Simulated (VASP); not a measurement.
# TiAl (P4/mmm) in VASP: notebook

Runs on TiAl. Level: LDA. Tasks: single point.

All numbers are computed with VASP 6.6.1; they aren't measurements. Logs are shortened: lines on timing, memory, paths and dates and some standing lists are left out, and cuts for length are marked.

**1. The cell of the first run**

It takes space group P4/mmm (No. 123, tetragonal). Conventional cell: a = 3.242 Å, b = 3.242 Å, c = 2.901 Å, α = 90.00°, β = 90.00°, γ = 90.00°. Within 3.6 Å of Ti (site symmetry 4/mmm) lie 8 Al at 2.71 Å and 6 Ti at 2.90 to 3.24 Å. Within 3.6 Å of Al (site symmetry 4/mmm) lie 8 Ti at 2.71 Å and 6 Al at 2.90 to 3.24 Å.

**2. Single point, LDA (15.25 Å³/atom)**

INCAR reads:

```
  ALGO = Fast
  EDIFF = 1E-6
  ENCUT = 520
  GGA = CA
  ISIF = 2
  ISMEAR = 0
  LASPH = True
  LCHARG = False
  LREAL = False
  LWAVE = False
  NBANDS = 14
  NELM = 60
  PREC = Accurate
  SIGMA = 0.15
```

KPOINTS reads:

```
k-points
0
Gamma
  16 16 16
```

POSCAR reads:

```
TiAl
1.0
    3.2421308096      0.0000000000      0.0000000000
    0.0000000000      3.2421308096      0.0000000000
    0.0000000000      0.0000000000      2.9007344354
Ti Al
1 1
Direct
    0.0000000000      0.0000000000      0.0000000000
    0.5000000000      0.5000000000      0.5000000000
```

Potentials or basis: VASP PAW LDA potentials, release 64 (Ti_sv, Al).

On the command line:

```sh
cat potpaw_LDA.64/Ti_sv/POTCAR potpaw_LDA.64/Al/POTCAR > POTCAR
mpirun -np 1 vasp_std > vasp.out
```

OUTCAR:

```text
EDIFF = 1E-6
   ENCUT = 520
   GGA = CA
   ISIF = 2
   ISMEAR = 0
   LASPH = True
   LREAL = False
   NELM = 60
   PREC = Accurate

 ion  position               nearest neighbor table
   1  0.000  0.000  0.000-   2 2.71   2 2.71   2 2.71   2 2.71   2 2.71   2 2.71   2 2.71   2 2.71

   2  0.500  0.500  0.500-   1 2.71   1 2.71   1 2.71   1 2.71   1 2.71   1 2.71   1 2.71   1 2.71

  LATTYP: Found a simple tetragonal cell.
 ALAT       =     3.2421308096
 C/A-ratio  =     0.8947000000

  Lattice vectors:

 A1 = (   3.2421308096,   0.0000000000,   0.0000000000)
 A2 = (   0.0000000000,   3.2421308096,   0.0000000000)
 A3 = (   0.0000000000,   0.0000000000,   2.9007344354)

Analysis of symmetry for initial positions (statically):
=====================================================================
 Subroutine PRICEL returns:
 Original cell was already a primitive cell.

 Routine SETGRP: Setting up the symmetry group for a
 simple tetragonal supercell.

 Subroutine GETGRP returns: Found 16 space group operations
 (whereof 16 operations were pure point group operations)
 out of a pool of 16 trial point group operations.

The static configuration has the point symmetry D_4h.

Analysis of symmetry for dynamics (positions and initial velocities):
=====================================================================
 Subroutine PRICEL returns:
 Original cell was already a primitive cell.

 Routine SETGRP: Setting up the symmetry group for a
 simple tetragonal supercell.

 Subroutine GETGRP returns: Found 16 space group operations
 (whereof 16 operations were pure point group operations)
 out of a pool of 16 trial point group operations.

The dynamic configuration has the point symmetry D_4h.

 Subroutine INISYM returns: Found 16 space group operations
 (whereof 16 operations are pure point group operations),
 and found     1 'primitive' translations

----------------------------------------------------------------------------------------

                                     Primitive cell

  volume of cell :      30.4908

  direct lattice vectors                    reciprocal lattice vectors
     3.242130810  0.000000000  0.000000000     0.308439128  0.000000000  0.000000000
     0.000000000  3.242130810  0.000000000     0.000000000  0.308439128  0.000000000
     0.000000000  0.000000000  2.900734435     0.000000000  0.000000000  0.344740279

  length of vectors
     3.242130810  3.242130810  2.900734435     0.308439128  0.308439128  0.344740279

  position of ions in fractional coordinates (direct lattice)
     0.000000000  0.000000000  0.000000000
     0.500000000  0.500000000  0.500000000

  ion indices of the primitive-cell ions
   primitive index   ion index
                 1           1
                 2           2

----------------------------------------------------------------------------------------

 KPOINTS: k-points

Automatic generation of k-mesh.
 Grid dimensions read from file:
 generate k-points for:   16   16   16

 Generating k-lattice:

  Cartesian coordinates                     Fractional coordinates (reciprocal lattice)
     0.019277446  0.000000000  0.000000000     0.062500000  0.000000000  0.000000000
     0.000000000  0.019277446  0.000000000     0.000000000  0.062500000  0.000000000
     0.000000000  0.000000000  0.021546267     0.000000000  0.000000000  0.062500000

  Length of vectors
     0.019277446  0.019277446  0.021546267

  Shift w.r.t. Gamma in fractional coordinates (k-lattice)
     0.000000000  0.000000000  0.000000000

 Subroutine IBZKPT returns following result:
 ===========================================

 Found    405 irreducible k-points:

 Following reciprocal coordinates:
            Coordinates               Weight
  0.000000  0.000000  0.000000      1.000000
  0.062500  0.000000  0.000000      4.000000
  0.125000  0.000000  0.000000      4.000000
  0.187500  0.000000  0.000000      4.000000
  0.250000  0.000000  0.000000      4.000000
  0.312500  0.000000  0.000000      4.000000
[... 16 lines left out ...]
  0.437500  0.125000  0.000000      8.000000
  0.500000  0.125000  0.000000      4.000000
 [... further k-points ...]
   k-points           NKPTS =    405   k-points in BZ     NKDIM =    405   number of bands    NBANDS=     14
   number of dos      NEDOS =    301   number of ions     NIONS =      2
   total plane-waves  NPLWV =  13824
   dimension x,y,z NGX =    24 NGY =   24 NGZ =   24
   dimension x,y,z NGXF=    48 NGYF=   48 NGZF=   48
   ions per type =               1   1
   NGX,Y,Z   is equivalent  to a cutoff of  12.31, 12.31, 13.75 a.u.
   NGXF,Y,Z  is equivalent  to a cutoff of  24.61, 24.61, 27.51 a.u.
 SYSTEM =  unknown system
   PREC   = accura    normal or accurate (medium, high low for compatibility)
   ISTART =      0    job   : 0-new  1-cont  2-samecut
   ICHARG =      2    charge: 1-file 2-atom 10-const
   ISPIN  =      1    spin polarized calculation?
   LNONCOLLINEAR =      F non collinear calculations
   LSORBIT =      F    spin-orbit coupling
   LASPH  =      T    aspherical Exc in radial PAW
   ENCUT  =  520.0 eV  38.22 Ry    6.18 a.u.   6.03  6.03  5.39*2*pi/ulx,y,z
   NELM   =     60;   NELMIN=  2; NELMDL= -5     # of ELM steps
   EDIFF  = 0.1E-05   stopping-criterion for ELM
   LREAL  =      F    real-space projection
   EDIFFG = 0.1E-04   stopping-criterion for IOM
   NSW    =      0    number of steps for IOM
   IBRION =     -1    ionic relax: 0-MD 1-quasi-New 2-CG
   NFREE  =      0    steps in history (QN), initial steepest desc. (CG)
   ISIF   =      2    stress and relaxation
   ISYM   =      2    0-nonsym 1-usesym 2-fastsym
   POTIM  = 0.5000    time-step for ionic-motion
   TEBEG  =    0.0;   TEEND  =   0.0 temperature during run
   PSTRESS=    0.0 pullay stress
   NELECT =      15.0000    total number of electrons
   NUPDOWN=      -1.0000    fix difference up-down
   EMIN   =  10.00;   EMAX   =-10.00  energy-range for DOS
   EFERMI =   0.00;   METHOD = LEGACY
   ISMEAR =     0;   SIGMA  =   0.15  broadening in eV -4-tet -1-fermi 0-gaus
   EFERMI_NEDOS =   21; number of points for ismear=-14 and -15
   IALGO  =     68    algorithm
   IMIX   =      4    mixing-type and parameters
     AMIX     =   0.40;   BMIX     =  1.00
     AMIX_MAG =   1.60;   BMIX_MAG =  1.00
  volume/ion in A,a.u.               =      15.25       102.88
  Fermi-wavevector in a.u.,A,eV,Ry     =   1.292356  2.442199 22.724241  1.670185
  Thomas-Fermi vector in A             =   2.424069
   LORBIT       =      0    0 simple, 1 ext, 2 COOP (PROOUT), +10 PAW based schemes
   GGA     = CA    functional components
   LHFCALC =     F    Hartree Fock is set to
   AEXX    =    0.0000 exact exchange contribution
   IVDW    =     0    specifies the selected vdW correction
   LEPSILON=     F    determine dielectric tensor
   LRPA    =     F    only Hartree local field effects (RPA)
 non-spin polarized calculation
 RMM-DIIS sequential band-by-band and
 Gauss-broadening in eV      SIGMA  =   0.15
  energy-cutoff  :      520.00
  volume of cell :       30.49
 maximum number of plane-waves:       840
   NGX = 13   NGY = 13   NGZ = 11

 number of electron      15.0000006 magnetization

 Free energy of the ion-electron system (eV)
  ---------------------------------------------------
  ext. energy  EPLUGINS =         0.00000000
  ---------------------------------------------------
  free energy    TOTEN  =       -13.33163256 eV

  energy without entropy =      -13.30170563  energy(sigma->0) =      -13.31666910

 E-fermi :   9.0247     XC(G=0): -11.5405

 val. band max:        9.0238139746   @ k =   0.1875   0.0000   0.4375
 cond. band min:       9.0278170490   @ k =   0.4375   0.0000   0.1875
 fundamental gap:      0.0040030743
 Fermi energy:         9.0247211069

 k-point     1 :       0.0000    0.0000    0.0000
  band No.  band energies     occupation
      1     -46.9901      2.00000
      2     -23.6232      2.00000
      3     -23.6232      2.00000
      4     -23.4242      2.00000
      5      -0.3488      2.00000
      6       7.3929      2.00000
      7       7.6430      2.00000
      8      10.5748      0.00000
      9      11.2364      0.00000
     10      11.2364      0.00000
     11      12.7543      0.00000
     12      12.7543      0.00000
     13      16.0309      0.00000
     14      17.8119      0.00000

 k-point     2 :       0.0625    0.0000    0.0000
  band No.  band energies     occupation
      1     -46.9896      2.00000
      2     -23.6292      2.00000
      3     -23.6227      2.00000
      4     -23.4238      2.00000
      5      -0.2882      2.00000
      6       7.3657      2.00000
      7       7.6498      2.00000
      8      10.4331      0.00000
      9      11.1789      0.00000
     10      11.2421      0.00000
     11      12.5558      0.00000
     12      12.9461      0.00000
     13      16.1366      0.00000
     14      17.8451      0.00000

 k-point     3 :       0.1250    0.0000    0.0000
  band No.  band energies     occupation
      1     -46.9882      2.00000
      2     -23.6464      2.00000
      3     -23.6212      2.00000
      4     -23.4225      2.00000
      5      -0.1079      2.00000
      6       7.2314      2.00000
      7       7.6962      2.00000
      8      10.1114      0.00000
      9      11.0248      0.00000
     10      11.2586      0.00000
     11      12.1266      0.00000
     12      13.4187      0.00000
     13      16.4362      0.00000
     14      17.6464      0.00000
[... 324 lines left out ...]
 k-point    23 :       0.4375    0.1250    0.0000
  band No.  band energies     occupation
      1     -46.9758      2.00000
      2     -23.7703      2.00000
      3     -23.6317      2.00000
      4     -23.4117      2.00000
      5       2.4324      2.00000
      6       4.3823      2.00000
      7       8.2509      2.00000
      8       8.5529      1.99999
      9      10.1818      0.00000
     10      11.2229      0.00000
     11      11.8292      0.00000
     12      15.1362      0.00000
     13      16.6945      0.00000
     14      18.9703      0.00000

 k-point    24 :       0.5000    0.1250    0.0000
  band No.  band energies     occupation
      1     -46.9753      2.00000
      2     -23.7761      2.00000
      3     -23.6311      2.00000
      4     -23.4113      2.00000
      5       2.7771      2.00000
      6       3.9909      2.00000
      7       8.3890      2.00000
      8       8.4196      2.00000
      9      10.1485      0.00000
     10      11.2301      0.00000
     11      11.8571      0.00000
     12      15.2462      0.00000
     13      16.6646      0.00000
     14      18.7469      0.00000

 [... further k-points ...]

------------------------ aborting loop because EDIFF is reached ----------------------------------------

  FORCE on cell =-STRESS in cart. coord.  units (eV):
  Direction    XX          YY          ZZ          XY          YZ          ZX
  --------------------------------------------------------------------------------------
  -------------------------------------------------------------------------------------
  Total        0.2183998      0.2183998     -0.0720277      0.0000000      0.0000000      0.0000000
  in kB       11.4760863     11.4760863     -3.7847854      0.0000000      0.0000000      0.0000000
  external PRESSURE =       6.3891290 kB  Pullay stress =       0.0000000 kB

 VOLUME and BASIS-vectors are now :
 -----------------------------------------------------------------------------
  energy-cutoff  :      520.00
  volume of cell :       30.49
      direct lattice vectors                 reciprocal lattice vectors
     3.242130810  0.000000000  0.000000000     0.308439128  0.000000000  0.000000000
     0.000000000  3.242130810  0.000000000     0.000000000  0.308439128  0.000000000
     0.000000000  0.000000000  2.900734435     0.000000000  0.000000000  0.344740279

 POSITION                                       TOTAL-FORCE (eV/Angst)
 -----------------------------------------------------------------------------------
      0.00000      0.00000      0.00000         0.000000      0.000000      0.000000
      1.62107      1.62107      1.45037         0.000000      0.000000      0.000000
 -----------------------------------------------------------------------------------
    total drift:                               -0.000000      0.000000      0.000000

  FREE ENERGIE OF THE ION-ELECTRON SYSTEM (eV)
  ---------------------------------------------------
  free  energy   TOTEN  =       -13.3316325624 eV

  energy  without entropy=      -13.3017056347  energy(sigma->0) =      -13.31666910
```

Wall time 4.6 min (1 thread of Intel Xeon 8259CL, shared host); peak memory 0.28 GiB.

Results:

```
Free energy            : -13.3316 eV
Pressure               : 0.6 GPa
Band gap on the k mesh : zero (an odd number of electrons rules out a gap without spin polarisation)
```

Stress tensor (GPa, compression positive):
```
 1.15  0.00  0.00
 0.00  1.15  0.00
 0.00  0.00 -0.38
```

**3. Single point, LDA (15.70 Å³/atom)**

This run uses another cell than the first one, of 15.70 Å³/atom.

INCAR reads:

```
PREC = Accurate ; ENCUT = 520
EDIFF = 1E-7 ; ISMEAR = 0
SIGMA = 0.15 ; LREAL = F
LASPH = T ; NELM = 100
ALGO = Fast ; ISIF = 2
LWAVE = F ; LCHARG = F
GGA = CA ; NBANDS = 14
```

KPOINTS reads:

```
regular mesh
0
Gamma
  16 16 16
```

POSCAR reads:

```
TiAl
1.0
    3.3355139538      0.0000000000      0.0000000000
    0.0000000000      3.3355139538      0.0000000000
    0.0000000000      0.0000000000      2.8228454591
Ti Al
1 1
Direct
    0.0000000000      0.0000000000      0.0000000000
    0.5000000000      0.5000000000      0.5000000000
```

Potentials or basis: VASP PAW LDA potentials, release 64 (Ti_sv, Al).

On the command line:

```sh
cat potpaw_LDA.64/Ti_sv/POTCAR potpaw_LDA.64/Al/POTCAR > POTCAR
mpirun -np 1 vasp_std > vasp.out
```

Wall time 12 min (1 thread of Intel Xeon 8259CL, shared host); peak memory 0.29 GiB.

The run converged. Its results:

- Free energy: -13.3327 eV
- Pressure: -2.4 GPa
- Band gap on the k mesh: zero (an odd number of electrons rules out a gap without spin polarisation)

Levels at points of the mesh, in eV from the Fermi level:
```csv
k point,band 3,band 4,band 5,band 6,band 7,band 8,band 9,band 10,band 11,band 12
"(0.00, 0.00, 0.00)",-32.69,-32.37,-9.22,-1.59,-1.28,1.34,2.36,2.36,3.17,3.17
"(0.50, 0.00, 0.00)",-32.68,-32.37,-6.44,-5.21,-0.70,-0.48,1.51,2.48,2.54,6.26
"(0.50, 0.50, 0.00)",-32.79,-32.36,-5.68,-2.46,-2.46,-1.63,1.75,1.75,2.43,3.74
"(0.00, 0.00, 0.50)",-32.64,-32.64,-4.77,-4.70,-0.33,-0.33,-0.13,1.84,4.47,6.81
"(0.50, 0.00, 0.50)",-32.74,-32.63,-4.51,-2.08,-1.14,-1.02,0.16,0.63,2.88,5.01
"(0.50, 0.50, 0.50)",-32.73,-32.73,-2.99,-2.96,-2.96,0.99,2.62,3.02,3.02,3.33
```
